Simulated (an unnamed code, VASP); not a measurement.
One calculation of K, two programs

The input POSCAR:

```
K
1.0
    3.6124955716      0.0000000000      0.0000000000
    0.0000000000      3.6124955716      0.0000000000
    0.0000000000      0.0000000000      5.4823232794
K
1
Direct
    0.0000000000      0.0000000000      0.0000000000
```

INCAR.step1

```
SYSTEM = K
ALGO     = Normal         ! electronic algorithm
EDIFF    = 1E-4           ! SCF threshold, eV
ENCUT    = 520            ! plane-wave cutoff, eV
GGA      = PE             ! functional
ISMEAR   = 0              ! smearing method
LASPH    = .TRUE.         ! aspherical terms in the spheres
LCHARG   = .FALSE.        ! write CHGCAR
LREAL    = .FALSE.        ! projectors in reciprocal space
LWAVE    = .TRUE.         ! write WAVECAR
NBANDS   = 10             ! bands
NELM     = 80             ! most SCF steps
PREC     = Accurate       ! precision mode
SIGMA    = 0.15           ! smearing width, eV
```

Contents of INCAR.step2:

```
SYSTEM = K
ALGO     = Normal         ! electronic algorithm
EDIFF    = 1E-7           ! SCF threshold, eV
ENCUT    = 520            ! plane-wave cutoff, eV
ISIF     = 2              ! what is computed and relaxed
ISMEAR   = 0              ! smearing method
ISTART   = 1            
LASPH    = .TRUE.         ! aspherical terms in the spheres
LCHARG   = .FALSE.        ! write CHGCAR
LMIXTAU  = .TRUE.       
LREAL    = .FALSE.        ! projectors in reciprocal space
LWAVE    = .FALSE.        ! write WAVECAR
METAGGA  = R2SCAN         ! meta-GGA
NBANDS   = 10             ! bands
NELM     = 80             ! most SCF steps
PREC     = Accurate       ! precision mode
SIGMA    = 0.15           ! smearing width, eV
```

The input KPOINTS:

```
k-points
0
G
  12 12 12
  0 0 0
```

Input for the unnamed code:

```yaml
crystal:
  lattice:
    - [3.6124955716, 0.0, 0.0]
    - [0.0, 3.6124955716, 0.0]
    - [0.0, 0.0, 5.4823232794]
  atoms:
    - { symbol: K, position: [0.0, 0.0, 0.0] }
basis:
  ecutwfc: 500
kpoints:
  mp_grid: { grid: [12, 12, 12] }
hamiltonian:
  xc: r2scan
scf:
  occupations: { method: gaussian, width: 0.15 }
output:
  forces: true
  stress: true
  eigenvalues: true
```

Alike in both runs: task single point; functional r2SCAN; k mesh 12 × 12 × 12; occupations gaussian, width 0.15 eV; no spin polarisation.

```csv
,VASP,unnamed code
version,VASP 6.6.1,unnamed code
potentials or method,"VASP PAW PBE potentials, release 64 (K_sv)","scalar-relativistic, plane waves, PAW"
plane-wave cutoff (eV),520,500
valence electrons in the cell,9,9
```

```csv
,VASP,unnamed code,unnamed code less VASP
gap on the k mesh at the Fermi level (eV),none,none,-
pressure (GPa),1.3,1.3,+0.01
"traceless stress, the component that is largest in VASP (GPa)",-2.81,-2.80,+0.009
```

VASP's potentials were made for PBE, not for r2SCAN. A gap of «none» marks a metal or a gap that the smearing closes. The functional is the same, so the differences come from potentials, cutoffs and numerics.

Run times:

|  | unnamed code | VASP |
| --- | --- | --- |
| wall time | 4.1 s | not given |
| run on | 1 thread | 1 core |
| processor | AMD EPYC 9R45 (Zen 5) | AMD EPYC 9R45 (Zen 5) |
| launch command | `dft run input.yaml --threads 1 --pin off --max-ram 2048MiB --backend cpu --events-out ev --progress --plain --runs-dir out` | `mpirun -np 1 vasp_std > vasp.out` |

Each run was timed once on a host shared with other jobs, which can slow it. A run may also have computed things that aren't shown. The unnamed code was a development build.
